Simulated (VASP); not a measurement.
# AlAs4 (P4/mmm) in VASP: further runs

The runs below take AlAs4 through single point, relaxation of cell and atoms, with PBE.

All numbers are computed with VASP 6.6.1; they aren't measurements. Logs are shortened: lines on timing, memory, paths and dates and some standing lists are left out, and cuts for length are marked.

## (1) The cell of the first run

It takes space group P4/mmm (No. 123, tetragonal). The conventional cell has a = 7.685 Å, b = 7.685 Å, c = 2.815 Å, α = 90.00°, β = 90.00°, γ = 90.00°. Al (site symmetry 4/mmm) has 4 As at 2.71 Å and 2 Al at 2.81 Å within 3.6 Å. As (site symmetry m2m) has 3 As at 2.26 to 2.81 Å and 1 Al at 2.71 Å within 3.0 Å.

The cell was generated, and may not be a known phase.

## (2) Single point, PBE

INCAR

```
SYSTEM = AlAs4
PREC = Accurate
ENCUT = 510
EDIFF = 1E-6
ISMEAR = 0
SIGMA = 0.2
LREAL = .FALSE.
LASPH = .TRUE.
NELM = 120
ALGO = Normal
ISIF = 2
LWAVE = .FALSE.
LCHARG = .FALSE.
GGA = PE
NBANDS = 40
GGA_COMPAT = .FALSE.
```

KPOINTS

```
regular mesh
0
G
  3 3 4
  0 0 0
```

POSCAR

```
AlAs4
1.0
    7.6851343943      0.0000000000      0.0000000000
    0.0000000000      7.6851343943      0.0000000000
    0.0000000000      0.0000000000      2.8147455064
Al As
1 4
Direct
    0.5000000000      0.5000000000      0.5000000000
    0.8531918824      0.5000000000      0.5000000000
    0.1468081176      0.5000000000      0.5000000000
    0.5000000000      0.8531918824      0.5000000000
    0.5000000000      0.1468081176      0.5000000000
```

Potentials or basis: VASP PAW PBE potentials, release 64 (Al, As_d).

On the command line:

```
> cat potpaw_PBE.64/Al/POTCAR potpaw_PBE.64/As_d/POTCAR > POTCAR
> mpirun -np 1 vasp_std > vasp.out
```

OUTCAR:

```text
SYSTEM = AlAs4
   PREC = Accurate
   ENCUT = 510
   EDIFF = 1E-6
   ISMEAR = 0
   LREAL = .FALSE.
   LASPH = .TRUE.
   NELM = 120
   ISIF = 2
   GGA = PE

 ion  position               nearest neighbor table
   1  0.500  0.500  0.500-   2 2.71   3 2.71   4 2.71   5 2.71
   2  0.853  0.500  0.500-   3 2.26   1 2.71
   3  0.147  0.500  0.500-   2 2.26   1 2.71
   4  0.500  0.853  0.500-   5 2.26   1 2.71
   5  0.500  0.147  0.500-   4 2.26   1 2.71

  LATTYP: Found a simple tetragonal cell.
 ALAT       =     7.6851343943
 C/A-ratio  =     0.3662584624

  Lattice vectors:

 A1 = (   7.6851343943,   0.0000000000,   0.0000000000)
 A2 = (   0.0000000000,   7.6851343943,   0.0000000000)
 A3 = (   0.0000000000,   0.0000000000,   2.8147455064)

Analysis of symmetry for initial positions (statically):
=====================================================================
 Subroutine PRICEL returns:
 Original cell was already a primitive cell.

 Routine SETGRP: Setting up the symmetry group for a
 simple tetragonal supercell.

 Subroutine GETGRP returns: Found 16 space group operations
 (whereof 16 operations were pure point group operations)
 out of a pool of 16 trial point group operations.

The static configuration has the point symmetry D_4h.

Analysis of symmetry for dynamics (positions and initial velocities):
=====================================================================
 Subroutine PRICEL returns:
 Original cell was already a primitive cell.

 Routine SETGRP: Setting up the symmetry group for a
 simple tetragonal supercell.

 Subroutine GETGRP returns: Found 16 space group operations
 (whereof 16 operations were pure point group operations)
 out of a pool of 16 trial point group operations.

The dynamic configuration has the point symmetry D_4h.

 Subroutine INISYM returns: Found 16 space group operations
 (whereof 16 operations are pure point group operations),
 and found     1 'primitive' translations

----------------------------------------------------------------------------------------

                                     Primitive cell

  volume of cell :     166.2425

  direct lattice vectors                    reciprocal lattice vectors
     7.685134394  0.000000000  0.000000000     0.130121342  0.000000000  0.000000000
     0.000000000  7.685134394  0.000000000     0.000000000  0.130121342  0.000000000
     0.000000000  0.000000000  2.814745506     0.000000000  0.000000000  0.355271906

  length of vectors
     7.685134394  7.685134394  2.814745506     0.130121342  0.130121342  0.355271906

  position of ions in fractional coordinates (direct lattice)
     0.500000000  0.500000000  0.500000000
     0.853191882  0.500000000  0.500000000
     0.146808118  0.500000000  0.500000000
     0.500000000  0.853191882  0.500000000
     0.500000000  0.146808118  0.500000000

  ion indices of the primitive-cell ions
   primitive index   ion index
                 1           1
                 2           2
                 3           3
                 4           4
                 5           5

----------------------------------------------------------------------------------------

 KPOINTS: regular mesh

Automatic generation of k-mesh.
 Grid dimensions read from file:
 generate k-points for:    3    3    4

 Generating k-lattice:

  Cartesian coordinates                     Fractional coordinates (reciprocal lattice)
     0.043373781  0.000000000  0.000000000     0.333333333  0.000000000  0.000000000
     0.000000000  0.043373781  0.000000000     0.000000000  0.333333333  0.000000000
     0.000000000  0.000000000  0.088817976     0.000000000  0.000000000  0.250000000

  Length of vectors
     0.043373781  0.043373781  0.088817976

  Shift w.r.t. Gamma in fractional coordinates (k-lattice)
     0.000000000  0.000000000  0.000000000

 Subroutine IBZKPT returns following result:
 ===========================================

 Found      9 irreducible k-points:

 Following reciprocal coordinates:
            Coordinates               Weight
  0.000000  0.000000  0.000000      1.000000
  0.333333  0.000000  0.000000      4.000000
  0.333333  0.333333  0.000000      4.000000
  0.000000  0.000000  0.250000      2.000000
  0.333333  0.000000  0.250000      8.000000
  0.333333  0.333333  0.250000      8.000000
  0.000000  0.000000  0.500000      1.000000
  0.333333  0.000000  0.500000      4.000000
  0.333333  0.333333  0.500000      4.000000
   k-points           NKPTS =      9   k-points in BZ     NKDIM =      9   number of bands    NBANDS=     40
   number of dos      NEDOS =    301   number of ions     NIONS =      5
   total plane-waves  NPLWV =  86400
   dimension x,y,z NGX =    60 NGY =   60 NGZ =   24
   dimension x,y,z NGXF=   120 NGYF=  120 NGZF=   48
   ions per type =               1   4
   NGX,Y,Z   is equivalent  to a cutoff of  12.98, 12.98, 14.18 a.u.
   NGXF,Y,Z  is equivalent  to a cutoff of  25.96, 25.96, 28.35 a.u.
 SYSTEM =  AlAs4
   PREC   = accura    normal or accurate (medium, high low for compatibility)
   ISTART =      0    job   : 0-new  1-cont  2-samecut
   ICHARG =      2    charge: 1-file 2-atom 10-const
   ISPIN  =      1    spin polarized calculation?
   LNONCOLLINEAR =      F non collinear calculations
   LSORBIT =      F    spin-orbit coupling
   LASPH  =      T    aspherical Exc in radial PAW
   ENCUT  =  510.0 eV  37.48 Ry    6.12 a.u.  14.15 14.15  5.18*2*pi/ulx,y,z
   NELM   =    120;   NELMIN=  2; NELMDL= -5     # of ELM steps
   EDIFF  = 0.1E-05   stopping-criterion for ELM
   LREAL  =      F    real-space projection
   EDIFFG = 0.1E-04   stopping-criterion for IOM
   NSW    =      0    number of steps for IOM
   IBRION =     -1    ionic relax: 0-MD 1-quasi-New 2-CG
   NFREE  =      0    steps in history (QN), initial steepest desc. (CG)
   ISIF   =      2    stress and relaxation
   ISYM   =      2    0-nonsym 1-usesym 2-fastsym
   POTIM  = 0.5000    time-step for ionic-motion
   TEBEG  =    0.0;   TEEND  =   0.0 temperature during run
   PSTRESS=    0.0 pullay stress
   NELECT =      63.0000    total number of electrons
   NUPDOWN=      -1.0000    fix difference up-down
   EMIN   =  10.00;   EMAX   =-10.00  energy-range for DOS
   EFERMI =   0.00;   METHOD = LEGACY
   ISMEAR =     0;   SIGMA  =   0.20  broadening in eV -4-tet -1-fermi 0-gaus
   EFERMI_NEDOS =   21; number of points for ismear=-14 and -15
   IALGO  =     38    algorithm
   IMIX   =      4    mixing-type and parameters
     AMIX     =   0.40;   BMIX     =  1.00
     AMIX_MAG =   1.60;   BMIX_MAG =  1.00
  volume/ion in A,a.u.               =      33.25       224.37
  Fermi-wavevector in a.u.,A,eV,Ry     =   1.184698  2.238755 19.095904  1.403509
  Thomas-Fermi vector in A             =   2.320907
   LORBIT       =      0    0 simple, 1 ext, 2 COOP (PROOUT), +10 PAW based schemes
   GGA     = PE    functional components
   LHFCALC =     F    Hartree Fock is set to
   AEXX    =    0.0000 exact exchange contribution
   IVDW    =     0    specifies the selected vdW correction
   LEPSILON=     F    determine dielectric tensor
   LRPA    =     F    only Hartree local field effects (RPA)
 non-spin polarized calculation
 Gauss-broadening in eV      SIGMA  =   0.20
  energy-cutoff  :      510.00
  volume of cell :      166.24
 maximum number of plane-waves:      4370
 NGX is ok and might be reduce to    60

 number of electron      63.0000005 magnetization

 Free energy of the ion-electron system (eV)
  ---------------------------------------------------
  ext. energy  EPLUGINS =         0.00000000
  ---------------------------------------------------
  free energy    TOTEN  =       -19.70961959 eV

  energy without entropy =      -19.63462237  energy(sigma->0) =      -19.67212098

 E-fermi :   0.4425     XC(G=0):  -7.7575

 val. band max:        0.3761185483   @ k =   0.3333   0.0000   0.0000
 cond. band min:       0.4517194355   @ k =   0.3333   0.3333   0.5000
 fundamental gap:      0.0756008872
 Fermi energy:         0.4424703104

 k-point     1 :       0.0000    0.0000    0.0000
  band No.  band energies     occupation
      1     -35.3123      2.00000
      2     -35.3117      2.00000
      3     -35.2039      2.00000
      4     -35.2037      2.00000
      5     -35.1952      2.00000
      6     -35.1952      2.00000
[... 32 lines left out ...]
     39       7.6156      0.00000
     40       7.6156      0.00000

 k-point     2 :       0.3333    0.0000    0.0000
  band No.  band energies     occupation
      1     -35.3122      2.00000
      2     -35.3118      2.00000
      3     -35.2039      2.00000
      4     -35.2038      2.00000
      5     -35.1952      2.00000
      6     -35.1952      2.00000
[... 32 lines left out ...]
     39       6.9360      0.00000
     40       7.0827      0.00000

 k-point     3 :       0.3333    0.3333    0.0000
  band No.  band energies     occupation
      1     -35.3121      2.00000
      2     -35.3119      2.00000
      3     -35.2038      2.00000
      4     -35.2038      2.00000
      5     -35.1953      2.00000
      6     -35.1950      2.00000
[... 32 lines left out ...]
     39       6.7858      0.00000
     40       6.8265      0.00000

 k-point     4 :       0.0000    0.0000    0.2500
  band No.  band energies     occupation
      1     -35.2989      2.00000
      2     -35.2982      2.00000
      3     -35.2155      2.00000
      4     -35.2153      2.00000
      5     -35.1779      2.00000
      6     -35.1779      2.00000
[... 32 lines left out ...]
     39       5.3369      0.00000
     40       8.3816      0.00000

 k-point     5 :       0.3333    0.0000    0.2500
  band No.  band energies     occupation
      1     -35.2987      2.00000
      2     -35.2984      2.00000
      3     -35.2154      2.00000
      4     -35.2153      2.00000
      5     -35.1779      2.00000
      6     -35.1779      2.00000
[... 32 lines left out ...]
     39       5.8549      0.00000
     40       7.1040      0.00000

 k-point     6 :       0.3333    0.3333    0.2500
  band No.  band energies     occupation
      1     -35.2986      2.00000
      2     -35.2985      2.00000
      3     -35.2154      2.00000
      4     -35.2154      2.00000
      5     -35.1784      2.00000
      6     -35.1773      2.00000
[... 32 lines left out ...]
     39       6.3434      0.00000
     40       6.7299      0.00000

 k-point     7 :       0.0000    0.0000    0.5000
  band No.  band energies     occupation
      1     -35.2885      2.00000
      2     -35.2879      2.00000
      3     -35.2270      2.00000
      4     -35.2267      2.00000
      5     -35.1787      2.00000
      6     -35.1787      2.00000
[... 32 lines left out ...]
     39       5.7753      0.00000
     40       5.7753      0.00000

 k-point     8 :       0.3333    0.0000    0.5000
  band No.  band energies     occupation
      1     -35.2884      2.00000
      2     -35.2881      2.00000
      3     -35.2269      2.00000
      4     -35.2268      2.00000
      5     -35.1787      2.00000
      6     -35.1787      2.00000
[... 32 lines left out ...]
     39       5.7416      0.00000
     40       6.2604      0.00000

 k-point     9 :       0.3333    0.3333    0.5000
  band No.  band energies     occupation
      1     -35.2883      2.00000
      2     -35.2881      2.00000
      3     -35.2269      2.00000
      4     -35.2268      2.00000
      5     -35.1788      2.00000
      6     -35.1786      2.00000
[... 32 lines left out ...]
     39       5.2592      0.00000
     40       5.3887      0.00000

------------------------ aborting loop because EDIFF is reached ----------------------------------------

  FORCE on cell =-STRESS in cart. coord.  units (eV):
  Direction    XX          YY          ZZ          XY          YZ          ZX
  --------------------------------------------------------------------------------------
  -------------------------------------------------------------------------------------
  Total       -0.0562889     -0.0562889     -0.6588584      0.0000000      0.0000000      0.0000000
  in kB       -0.5424898     -0.5424898     -6.3498086      0.0000000      0.0000000      0.0000000
  external PRESSURE =      -2.4782627 kB  Pullay stress =       0.0000000 kB

 VOLUME and BASIS-vectors are now :
 -----------------------------------------------------------------------------
  energy-cutoff  :      510.00
  volume of cell :      166.24
      direct lattice vectors                 reciprocal lattice vectors
     7.685134394  0.000000000  0.000000000     0.130121342  0.000000000  0.000000000
     0.000000000  7.685134394  0.000000000     0.000000000  0.130121342  0.000000000
     0.000000000  0.000000000  2.814745506     0.000000000  0.000000000  0.355271906

 POSITION                                       TOTAL-FORCE (eV/Angst)
 -----------------------------------------------------------------------------------
      3.84257      3.84257      1.40737         0.000000      0.000000     -0.000000
      6.55689      3.84257      1.40737        -0.043543      0.000000      0.000000
      1.12824      3.84257      1.40737         0.043543     -0.000000     -0.000000
      3.84257      6.55689      1.40737         0.000000     -0.043543      0.000000
      3.84257      1.12824      1.40737        -0.000000      0.043543      0.000000
 -----------------------------------------------------------------------------------
    total drift:                                0.000000     -0.000000      0.000000

  FREE ENERGIE OF THE ION-ELECTRON SYSTEM (eV)
  ---------------------------------------------------
  free  energy   TOTEN  =       -19.7096195893 eV

  energy  without entropy=      -19.6346223651  energy(sigma->0) =      -19.67212098
```

Run time: 46 s. Hardware: 1 thread of Intel Xeon Platinum 8488C (Sapphire Rapids), shared host; peak memory 0.28 GiB.

What came out:

```yaml
Free_energy: -19.7096 eV
Pressure: -0.2 GPa
Largest_force: 0.044 eV/Å
Band_gap_on_the_k_mesh: zero (an odd number of electrons rules out a gap without spin polarisation)
```

Forces on the atoms (eV/Å):
```
Al   0.000  0.000  0.000
As  -0.044  0.000  0.000
As   0.044  0.000  0.000
As   0.000 -0.044  0.000
As   0.000  0.044  0.000
```

Levels at points of the mesh, in eV from the Fermi level:
```csv
k point,band 27,band 28,band 29,band 30,band 31,band 32,band 33,band 34,band 35,band 36
"(0.00, 0.00, 0.00)",-2.87,-2.87,-1.57,-0.51,0.05,0.05,1.06,3.50,4.14,4.41
"(0.00, 0.00, 0.50)",-4.33,-2.70,-2.70,-1.33,-0.93,-0.43,-0.43,1.00,2.89,2.89
```

Caveat: the k points lie up to 0.56 Å⁻¹ apart, too coarse for converged energies and pressures of a metal; an odd number of electrons without spin polarisation forces a metal; a magnetic or distorted state may lie lower.

## (3) Relaxation of cell and atoms, PBE

This run uses another cell than the first one, of 24.66 Å³/atom.

INCAR

```
  PREC = Accurate
  ENCUT = 500
  EDIFF = 1E-7
  ISMEAR = 0
  SIGMA = 0.2
  LREAL = F
  LASPH = T
  NELM = 120
  ALGO = Normal
  ISIF = 3
  LWAVE = F
  LCHARG = F
  GGA = PE
  IBRION = 2
  NSW = 36
  EDIFFG = -0.08
  GGA_COMPAT = F
  NELMIN = 4
```

KPOINTS

```
regular mesh
0
Gamma
  4 4 3
```

POSCAR

```
AlAs4
1.0
    4.5130698700      0.0000000000      0.0000000000
    0.0000000000      4.5130698700      0.0000000000
    0.0000000000      0.0000000000      6.0537698500
Al As
1 4
Direct
    0.0000000000      0.0000000000      0.0000000000
    0.5000000000      0.0000000000      0.0000000000
    0.0000000000      0.5000000000      0.0000000000
    0.5000000000      0.0000000000      0.5000000000
    0.0000000000      0.5000000000      0.5000000000
```

Potentials or basis: VASP PAW PBE potentials, release 64 (Al, As).

On the command line:

```
> cat potpaw_PBE.64/Al/POTCAR potpaw_PBE.64/As/POTCAR > POTCAR
> mpirun -np 1 vasp_std > vasp.out
```

Run time: 2.5 min. Hardware: 1 thread of Intel Xeon (Emerald Rapids), shared host; peak memory 0.25 GiB.

The run converged. Its results:

* Free energy: -20.2039 eV
* Relaxed volume: 24.26 Å³/atom
* Relaxed cell: a = 4.772 Å, b = 4.772 Å, c = 5.326 Å, α = 90.00°, β = 90.00°, γ = 90.00°
* Space group after relaxing (to 0.1 Å): P4/mmm (No. 123)
* Energy gained by relaxing: 244.2 meV/atom
* Ionic steps: 8
* Pressure after relaxing: 0.0 GPa
* Band gap on the k mesh: zero (an odd number of electrons rules out a gap without spin polarisation)

The path:
```tsv
step	energy change (eV)	largest force (eV/Å)	pressure (GPa)	volume (Å³)
1	0.0000	0.0000	1.60	123.30
2	-1.1174	0.0000	-2.57	126.84
3	-1.1605	0.0000	-2.64	127.22
4	-1.1378	0.0000	-2.24	127.84
5	-1.1687	0.0000	-2.61	127.40
6	-1.1980	0.0000	1.01	119.94
7	-1.2132	0.0000	-0.43	122.57
8	-1.2209	0.0000	-0.01	121.29
```

Final structure:
```cif
data_structure
_symmetry_space_group_name_H-M 'P 1'
_symmetry_Int_Tables_number 1
_cell_length_a 4.7720
_cell_length_b 4.7720
_cell_length_c 5.3263
_cell_angle_alpha 90.000
_cell_angle_beta 90.000
_cell_angle_gamma 90.000
_cell_volume 121.29
loop_
_atom_site_label
_atom_site_type_symbol
_atom_site_fract_x
_atom_site_fract_y
_atom_site_fract_z
_atom_site_occupancy
Al1 Al 0.00000 0.00000 0.00000 1
As1 As 0.50000 0.00000 0.00000 1
As2 As 0.00000 0.50000 0.00000 1
As3 As 0.50000 0.00000 0.50000 1
As4 As 0.00000 0.50000 0.50000 1
```

Levels at points of the mesh, in eV from the Fermi level:
| k point | band 7 | band 8 | band 9 | band 10 | band 11 | band 12 | band 13 | band 14 | band 15 |
| --- | --- | --- | --- | --- | --- | --- | --- | --- | --- |
| (0.00, 0.00, 0.00) | -4.90 | -3.54 | -1.19 | -1.19 | -1.07 | 0.23 | 0.23 | 2.90 | 2.90 |
| (0.50, 0.00, 0.00) | -4.56 | -4.26 | -2.13 | -2.08 | -0.04 | 0.15 | 0.95 | 1.05 | 2.18 |
| (0.50, 0.50, 0.00) | -4.46 | -4.46 | -2.41 | -1.30 | -0.30 | 0.22 | 1.44 | 3.23 | 3.99 |

Caveat: an odd number of electrons without spin polarisation forces a metal; a magnetic or distorted state may lie lower.

The gap in the log of VASP goes by the Fermi energy; the results here count the filled bands.